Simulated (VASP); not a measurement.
# Ga32As19P13 (P1) in VASP: further runs

Aim: see how the results for Ga32As19P13 move with the level of theory and the settings. Levels: PBEsol, r2SCAN. Tasks: single point.

All numbers are computed with VASP 6.6.1; they aren't measurements. Logs are shortened: lines on timing, memory, paths and dates and some standing lists are left out, and cuts for length are marked.

## 1. The cell of the first run

The typed cell holds 64 atoms: a = 11.136 Å, b = 11.136 Å, c = 11.136 Å, α = 90.00°, β = 90.00°, γ = 90.00°.

## 2. Single point, PBEsol

INCAR reads:

```
SYSTEM = Ga32As19P13
PREC = Accurate
ENCUT = 500
EDIFF = 1E-6
ISMEAR = -1
SIGMA = 0.05
LREAL = Auto
LASPH = .True.
NELM = 120
ALGO = Normal
ISIF = 2
LWAVE = .False.
LCHARG = .False.
GGA = PS
NBANDS = 326
ISYM = -1
GGA_COMPAT = .False.
```

KPOINTS reads:

```
explicit points
1
Reciprocal
  0.25000000   0.25000000   0.25000000 1
```

POSCAR reads:

```
Ga32As19P13
1.0
   11.1357924693      0.0000000000      0.0000000000
    0.0000000000     11.1357924693      0.0000000000
    0.0000000000      0.0000000000     11.1357924693
Ga P As
32 13 19
Direct
    0.0035150000      0.9982460000      0.0026220000
    0.9962260000      0.9975610000      0.4956570000
    0.0025360000      0.4974340000      0.0035000000
    0.9976630000      0.4974650000      0.5019080000
    0.5070570000      0.0010530000      0.0003970000
    0.5003550000      0.0012290000      0.4987740000
    0.4964900000      0.4971260000      0.0024860000
    0.5007380000      0.5006950000      0.4990460000
    0.2459120000      0.2515700000      0.0035440000
    0.2494180000      0.2494730000      0.4988280000
    0.2430110000      0.7495730000      0.9995170000
    0.2456290000      0.7532440000      0.4957810000
    0.7513900000      0.2493870000      0.0059660000
    0.7582770000      0.2485760000      0.4989740000
    0.7520030000      0.7563840000      0.0003890000
    0.7548120000      0.7533660000      0.5025420000
    0.2427310000      0.0008240000      0.2487200000
    0.2459970000      0.9971220000      0.7546090000
    0.2490390000      0.4999200000      0.2428660000
    0.2459390000      0.4977290000      0.7539610000
    0.7542720000      0.0035870000      0.2464430000
    0.7519610000      0.9947470000      0.7501500000
    0.7549590000      0.4974420000      0.2459450000
    0.7543450000      0.4969170000      0.7481770000
    0.9969050000      0.2456130000      0.2466260000
    0.0000270000      0.2554500000      0.7517520000
    0.0025610000      0.7525070000      0.2460180000
    0.0000800000      0.7571240000      0.7505100000
    0.4995920000      0.2490710000      0.2427480000
    0.5008620000      0.2487400000      0.7504750000
    0.5006460000      0.7507040000      0.2496960000
    0.5034100000      0.7527020000      0.7550820000
    0.1226650000      0.1250680000      0.1247850000
    0.1236550000      0.6250990000      0.1238900000
    0.6272670000      0.1250040000      0.1250970000
    0.3730410000      0.3737230000      0.1236660000
    0.8774420000      0.3729220000      0.1246840000
    0.8765670000      0.3739440000      0.6248180000
    0.8774190000      0.8771550000      0.1246620000
    0.8766960000      0.8763470000      0.6247820000
    0.8763540000      0.1238100000      0.3724950000
    0.1239470000      0.3747800000      0.8780570000
    0.1218140000      0.8762180000      0.3723720000
    0.1229770000      0.8749290000      0.8772710000
    0.6277140000      0.8764420000      0.8760240000
    0.1220860000      0.1238770000      0.6251080000
    0.1230830000      0.6263220000      0.6256870000
    0.6285100000      0.1241960000      0.6246330000
    0.6264290000      0.6250850000      0.1234260000
    0.6272540000      0.6259910000      0.6260710000
    0.3739750000      0.3751260000      0.6258700000
    0.3731330000      0.8761030000      0.1233850000
    0.3742760000      0.8750040000      0.6256950000
    0.3738660000      0.1246950000      0.3713590000
    0.3740090000      0.1248720000      0.8777870000
    0.3727970000      0.6248490000      0.3726950000
    0.3731070000      0.6252070000      0.8766790000
    0.8760560000      0.1241610000      0.8767850000
    0.8769460000      0.6259690000      0.3735240000
    0.8772700000      0.6259960000      0.8760390000
    0.1230280000      0.3739820000      0.3715890000
    0.6272940000      0.3727810000      0.3726170000
    0.6264530000      0.3739810000      0.8770340000
    0.6284570000      0.8768850000      0.3735950000
```

Potentials or basis: VASP PAW PBE potentials, release 64 (Ga_d, P, As).

Launch:

```sh
$ cat potpaw_PBE.64/Ga_d/POTCAR potpaw_PBE.64/P/POTCAR potpaw_PBE.64/As/POTCAR > POTCAR
$ mpirun -np 1 vasp_std > vasp.out
```

OUTCAR:

```text
SYSTEM = Ga32As19P13
   PREC = Accurate
   ENCUT = 500
   EDIFF = 1E-6
   ISMEAR = -1
   LREAL = Auto
   LASPH = .True.
   NELM = 120
   ISIF = 2
   GGA = PS
   ISYM = -1

 ion  position               nearest neighbor table
   1  0.004  0.998  0.003-  44 2.37  33 2.37  39 2.37  58 2.44
   2  0.996  0.998  0.496-  41 2.37  40 2.38  43 2.38  46 2.45
   3  0.003  0.497  0.004-  34 2.37  42 2.38  37 2.38  60 2.45
   4  0.998  0.497  0.502-  38 2.36  59 2.43  47 2.43  61 2.44
   5  0.507  0.001  0.000-  35 2.37  45 2.38  55 2.44  52 2.46
   6  0.500  0.001  0.499-  48 2.42  54 2.43  64 2.43  53 2.44
[... 56 lines left out ...]
  63  0.626  0.374  0.877-  30 2.43  13 2.43   7 2.43  24 2.44
  64  0.628  0.877  0.374-   6 2.43  31 2.43  16 2.44  21 2.44

IMPORTANT INFORMATION: All symmetrisations will be switched off!
NOSYMM: (Re-)initialisation of all symmetry stuff for point group C_1.

----------------------------------------------------------------------------------------

                                     Primitive cell

  volume of cell :    1380.9037

  direct lattice vectors                    reciprocal lattice vectors
    11.135792469  0.000000000  0.000000000     0.089800524  0.000000000  0.000000000
     0.000000000 11.135792469  0.000000000     0.000000000  0.089800524  0.000000000
     0.000000000  0.000000000 11.135792469     0.000000000  0.000000000  0.089800524

  length of vectors
    11.135792469 11.135792469 11.135792469     0.089800524  0.089800524  0.089800524

  position of ions in fractional coordinates (direct lattice)
     0.003515000  0.998246000  0.002622000
     0.996226000  0.997561000  0.495657000
     0.002536000  0.497434000  0.003500000
     0.997663000  0.497465000  0.501908000
     0.507057000  0.001053000  0.000397000
     0.500355000  0.001229000  0.498774000
[... 56 lines left out ...]
     0.626453000  0.373981000  0.877034000
     0.628457000  0.876885000  0.373595000

  ion indices of the primitive-cell ions
   primitive index   ion index
                 1           1
                 2           2
                 3           3
                 4           4
                 5           5
                 6           6
[... 56 lines left out ...]
                63          63
                64          64

----------------------------------------------------------------------------------------

 KPOINTS: explicit points

Read explicit list of k-points.

 Found      1 k-points:

 Following reciprocal coordinates:
            Coordinates               Weight
  0.250000  0.250000  0.250000      1.000000
   k-points           NKPTS =      1   k-points in BZ     NKDIM =      1   number of bands    NBANDS=    326
   number of dos      NEDOS =    301   number of ions     NIONS =     64
   total plane-waves  NPLWV = 592704
   dimension x,y,z NGX =    84 NGY =   84 NGZ =   84
   dimension x,y,z NGXF=   168 NGYF=  168 NGZF=  168
   ions per type =              32  13  19
   NGX,Y,Z   is equivalent  to a cutoff of  12.54, 12.54, 12.54 a.u.
   NGXF,Y,Z  is equivalent  to a cutoff of  25.08, 25.08, 25.08 a.u.
 SYSTEM =  Ga32As19P13
   PREC   = accura    normal or accurate (medium, high low for compatibility)
   ISTART =      0    job   : 0-new  1-cont  2-samecut
   ICHARG =      2    charge: 1-file 2-atom 10-const
   ISPIN  =      1    spin polarized calculation?
   LNONCOLLINEAR =      F non collinear calculations
   LSORBIT =      F    spin-orbit coupling
   LASPH  =      T    aspherical Exc in radial PAW
   ENCUT  =  500.0 eV  36.75 Ry    6.06 a.u.  20.30 20.30 20.30*2*pi/ulx,y,z
   NELM   =    120;   NELMIN=  2; NELMDL= -5     # of ELM steps
   EDIFF  = 0.1E-05   stopping-criterion for ELM
   LREAL  =      T    real-space projection
   EDIFFG = 0.1E-04   stopping-criterion for IOM
   NSW    =      0    number of steps for IOM
   IBRION =     -1    ionic relax: 0-MD 1-quasi-New 2-CG
   NFREE  =      0    steps in history (QN), initial steepest desc. (CG)
   ISIF   =      2    stress and relaxation
   ISYM   =     -1    0-nonsym 1-usesym 2-fastsym
   POTIM  = 0.5000    time-step for ionic-motion
   TEBEG  =    0.0;   TEEND  =   0.0 temperature during run
   PSTRESS=    0.0 pullay stress
   NELECT =     576.0000    total number of electrons
   NUPDOWN=      -1.0000    fix difference up-down
   EMIN   =  10.00;   EMAX   =-10.00  energy-range for DOS
   EFERMI =   0.00;   METHOD = LEGACY
   ISMEAR =    -1;   SIGMA  =   0.05  broadening in eV -4-tet -1-fermi 0-gaus
   EFERMI_NEDOS =   21; number of points for ismear=-14 and -15
   IALGO  =     38    algorithm
   IMIX   =      4    mixing-type and parameters
     AMIX     =   0.40;   BMIX     =  1.00
     AMIX_MAG =   1.60;   BMIX_MAG =  1.00
  volume/ion in A,a.u.               =      21.58       145.61
  Fermi-wavevector in a.u.,A,eV,Ry     =   1.223192  2.311497 20.357009  1.496198
  Thomas-Fermi vector in A             =   2.358311
   LORBIT       =      0    0 simple, 1 ext, 2 COOP (PROOUT), +10 PAW based schemes
   GGA     = PS    functional components
   LHFCALC =     F    Hartree Fock is set to
   AEXX    =    0.0000 exact exchange contribution
   IVDW    =     0    specifies the selected vdW correction
   LEPSILON=     F    determine dielectric tensor
   LRPA    =     F    only Hartree local field effects (RPA)
 non-spin polarized calculation
  energy-cutoff  :      500.00
  volume of cell :     1380.90
 maximum number of plane-waves:     35093
 NGX is ok and might be reduce to    84

 number of electron     576.0000018 magnetization

 Free energy of the ion-electron system (eV)
  ---------------------------------------------------
  ext. energy  EPLUGINS =         0.00000000
  ---------------------------------------------------
  free energy    TOTEN  =      -301.27725546 eV

  energy without entropy =     -301.27725411  energy(sigma->0) =     -301.27725479

 E-fermi :   4.6777     XC(G=0):  -9.8815

 val. band max:        3.9128656923   @ k =   0.2500   0.2500   0.2500
 cond. band min:       5.4117304009   @ k =   0.2500   0.2500   0.2500
 fundamental gap:      1.4988647086
 Fermi energy:         4.6777117584

 k-point     1 :       0.2500    0.2500    0.2500
  band No.  band energies     occupation
      1     -10.6989      2.00000
      2     -10.6933      2.00000
      3     -10.6918      2.00000
      4     -10.6889      2.00000
      5     -10.6875      2.00000
      6     -10.6852      2.00000
[... 292 lines left out ...]
    299       6.3202      0.00000
    300       6.5250      0.00000
 [bands above 300 left out]

------------------------ aborting loop because EDIFF is reached ----------------------------------------

  FORCE on cell =-STRESS in cart. coord.  units (eV):
  Direction    XX          YY          ZZ          XY          YZ          ZX
  --------------------------------------------------------------------------------------
  -------------------------------------------------------------------------------------
  Total        0.4810547      0.4281272      0.4095853     -6.7239515     -6.6280050     -6.6752913
  in kB        0.5581381      0.4967296      0.4752166     -7.8013860     -7.6900653     -7.7449286
  external PRESSURE =       0.5100281 kB  Pullay stress =       0.0000000 kB

 VOLUME and BASIS-vectors are now :
 -----------------------------------------------------------------------------
  energy-cutoff  :      500.00
  volume of cell :     1380.90
      direct lattice vectors                 reciprocal lattice vectors
    11.135792469  0.000000000  0.000000000     0.089800524  0.000000000  0.000000000
     0.000000000 11.135792469  0.000000000     0.000000000  0.089800524  0.000000000
     0.000000000  0.000000000 11.135792469     0.000000000  0.000000000  0.089800524

 POSITION                                       TOTAL-FORCE (eV/Angst)
 -----------------------------------------------------------------------------------
      0.03914     11.11626      0.02920         0.017501     -0.014348      0.012316
     11.09377     11.10863      5.51953        -0.016972     -0.007521     -0.000408
      0.02824      5.53932      0.03898         0.016136     -0.003028      0.010532
     11.10977      5.53967      5.58914        -0.017842     -0.008206      0.017501
      5.64648      0.01173      0.00442         0.012215     -0.001441      0.003701
      5.57185      0.01369      5.55424         0.006645     -0.005540      0.003151
[... 56 lines left out ...]
      6.97605      4.16457      9.76647        -0.003430     -0.007779     -0.009006
      6.99837      9.76481      4.16028         0.000883      0.012370     -0.003458
 -----------------------------------------------------------------------------------
    total drift:                               -0.005938     -0.004921     -0.009128

  FREE ENERGIE OF THE ION-ELECTRON SYSTEM (eV)
  ---------------------------------------------------
  free  energy   TOTEN  =      -301.2772554641 eV

  energy  without entropy=     -301.2772541083  energy(sigma->0) =     -301.27725479
```

It took 32 min on 1 thread of Intel Xeon 8259CL, shared host; peak memory 1.2 GiB.

What came out:

- Free energy: -301.2773 eV
- Pressure: 0.1 GPa
- Largest force: 0.040 eV/Å
- Band gap on the k mesh: 1.50 eV

Forces on the atoms (eV/Å):
```
Ga   0.018 -0.014  0.012
Ga  -0.017 -0.008  0.000
Ga   0.016 -0.003  0.011
Ga  -0.018 -0.008  0.018
Ga   0.012 -0.001  0.004
Ga   0.007 -0.006  0.003
Ga  -0.007 -0.005  0.024
Ga  -0.012 -0.005  0.018
Ga  -0.003  0.018  0.021
Ga   0.008 -0.001  0.008
Ga  -0.018 -0.001  0.008
Ga  -0.007  0.013 -0.014
Ga   0.000  0.002  0.040
Ga   0.015  0.005  0.000
Ga  -0.017  0.017 -0.007
Ga   0.018  0.025  0.022
Ga  -0.013  0.003  0.011
Ga  -0.009 -0.019  0.023
Ga   0.001  0.008 -0.012
Ga  -0.003  0.005  0.013
Ga   0.015  0.031  0.007
Ga   0.001 -0.023 -0.003
Ga   0.009 -0.015 -0.010
Ga   0.008 -0.012 -0.011
Ga  -0.014 -0.004 -0.005
Ga  -0.011  0.021 -0.007
Ga   0.027  0.009  0.010
Ga   0.011  0.013  0.010
Ga   0.010  0.002 -0.010
Ga  -0.008  0.026  0.007
Ga  -0.011 -0.007  0.003
Ga   0.019  0.023  0.009
P    0.004  0.000 -0.018
P    0.001 -0.005 -0.016
P    0.002  0.004 -0.014
P   -0.014 -0.002 -0.014
P   -0.001 -0.012 -0.007
P   -0.004 -0.006  0.003
P    0.003 -0.006 -0.006
P   -0.015  0.006 -0.017
P   -0.002 -0.010  0.003
P   -0.002 -0.003  0.017
P   -0.009 -0.011 -0.007
P   -0.006  0.010 -0.015
P    0.000 -0.009  0.001
As  -0.005 -0.005 -0.012
As   0.003  0.000  0.001
As   0.015 -0.015 -0.007
As   0.002 -0.007 -0.012
As   0.016 -0.002 -0.003
As   0.014 -0.006 -0.004
As   0.002  0.005 -0.004
As  -0.013 -0.008  0.013
As  -0.001 -0.001 -0.021
As   0.001 -0.007 -0.001
As  -0.010  0.006 -0.010
As  -0.016 -0.005  0.003
As   0.006  0.001 -0.013
As   0.006  0.002 -0.003
As  -0.002  0.002 -0.007
As  -0.003  0.000 -0.014
As   0.007 -0.012 -0.004
As  -0.003 -0.008 -0.009
As   0.001  0.012 -0.003
```

Levels at points of the mesh, in eV from the valence-band top:
| k point | band 284 | band 285 | band 286 | band 287 | band 288 | band 289 | band 290 | band 291 | band 292 | band 293 |
| --- | --- | --- | --- | --- | --- | --- | --- | --- | --- | --- |
| (0.25, 0.25, 0.25) | -0.49 | -0.48 | -0.45 | -0.01 | 0.00 | 1.50 | 1.80 | 1.86 | 1.88 | 2.06 |

Caveat: the PAW data sets were made with another functional, which shifts forces and pressure a little; a shifted mesh leaves out Γ, where band edges can lie. A k mesh can miss the band edges.

## 3. Single point, r2SCAN

POSCAR: that of step 2 with these lines changed.

```diff
@@ -2,5 +2,5 @@
 1.0
-   11.1357924693      0.0000000000      0.0000000000
-    0.0000000000     11.1357924693      0.0000000000
-    0.0000000000      0.0000000000     11.1357924693
+   11.1357920000      0.0000000000      0.0000000000
+    0.0000000000     11.1357920000      0.0000000000
+    0.0000000000      0.0000000000     11.1357920000
 Ga P As
```

INCAR.step1 reads:

```
PREC = Accurate
ENCUT = 520
ISMEAR = -1
SIGMA = 0.05
LREAL = Auto
LASPH = True
NELM = 60
NBANDS = 326
GGA = PE
ALGO = Normal
EDIFF = 1E-4
LWAVE = True
LCHARG = False
```

INCAR.step2 reads:

```
PREC = Accurate
ENCUT = 520
EDIFF = 1E-6
ISMEAR = -1
SIGMA = 0.05
LREAL = Auto
LASPH = True
NELM = 60
ALGO = Normal
ISIF = 2
LWAVE = False
LCHARG = False
METAGGA = R2SCAN
LMIXTAU = True
NBANDS = 326
ISTART = 1
```

KPOINTS reads:

```
regular mesh
0
Gamma
  1 1 1
```

Potentials or basis: VASP PAW PBE potentials, release 64 (Ga_d, P, As).

Launch:

```sh
$ cat potpaw_PBE.64/Ga_d/POTCAR potpaw_PBE.64/P/POTCAR potpaw_PBE.64/As/POTCAR > POTCAR
$ cp INCAR.step1 INCAR
$ mpirun -np 1 vasp_gam > vasp.out
$ cp INCAR.step2 INCAR
$ mpirun -np 1 vasp_gam > vasp.out
```

Run time: 1.9 h. Hardware: 1 thread of Oxide Virtual Turin-like, shared host; peak memory 1.3 GiB.

It converged, with:

```
Free energy            : -787.4210 eV
Pressure               : 0.8 GPa
Largest force          : 0.074 eV/Å
Band gap on the k mesh : 1.48 eV
```

Forces on the atoms (eV/Å):
```
Ga  -0.019  0.011 -0.032
Ga   0.004  0.025  0.019
Ga  -0.024  0.017 -0.028
Ga   0.005  0.022 -0.027
Ga  -0.067 -0.025 -0.017
Ga  -0.008 -0.028 -0.006
Ga   0.013  0.019 -0.023
Ga  -0.039 -0.028  0.013
Ga   0.009 -0.028 -0.017
Ga   0.002 -0.008 -0.002
Ga   0.044  0.003  0.008
Ga   0.007 -0.029  0.001
Ga  -0.016 -0.006 -0.036
Ga  -0.069 -0.001 -0.004
Ga  -0.036 -0.057 -0.026
Ga  -0.020 -0.023 -0.031
Ga   0.049 -0.010  0.011
Ga   0.007  0.004 -0.005
Ga  -0.002  0.003  0.043
Ga   0.013  0.034 -0.025
Ga  -0.022 -0.006  0.020
Ga  -0.008  0.026 -0.006
Ga  -0.023  0.010  0.003
Ga  -0.019  0.014  0.020
Ga   0.016  0.020  0.019
Ga  -0.028 -0.048 -0.027
Ga  -0.015 -0.033  0.022
Ga  -0.004 -0.069 -0.007
Ga   0.014  0.002  0.051
Ga  -0.024  0.023 -0.011
Ga  -0.025 -0.029 -0.008
Ga  -0.027 -0.032 -0.034
P    0.023 -0.003 -0.019
P    0.014 -0.009  0.001
P    0.032  0.011 -0.015
P   -0.020  0.006 -0.005
P    0.002 -0.002  0.010
P    0.024 -0.003  0.019
P    0.013  0.018  0.000
P   -0.001  0.010  0.001
P    0.003  0.008  0.002
P   -0.001  0.019  0.031
P    0.002 -0.008 -0.009
P   -0.004  0.042 -0.005
P    0.021  0.000  0.032
As  -0.006  0.006 -0.006
As  -0.002  0.006  0.016
As   0.022  0.003 -0.002
As   0.016  0.008  0.005
As   0.028  0.022  0.014
As   0.029 -0.005 -0.005
As   0.005  0.012  0.005
As  -0.007  0.009  0.019
As  -0.010  0.016  0.003
As   0.005 -0.009  0.030
As   0.011  0.025 -0.019
As  -0.007 -0.003  0.016
As   0.031  0.005  0.005
As   0.028  0.008 -0.001
As   0.018  0.012  0.004
As  -0.001  0.001 -0.006
As   0.014  0.006  0.002
As   0.011 -0.002  0.004
As   0.019  0.018  0.016
```

Levels at points of the mesh, in eV from the valence-band top:
```tsv
k point	band 286	band 287	band 288	band 289	band 290	band 291
(0.00, 0.00, 0.00)	-0.01	-0.01	0.00	1.48	1.56	1.57
```

Caveat: the k points lie up to 0.56 Å⁻¹ apart; the PAW data sets were made with another functional, which shifts forces and pressure a little. A k mesh can miss the band edges.
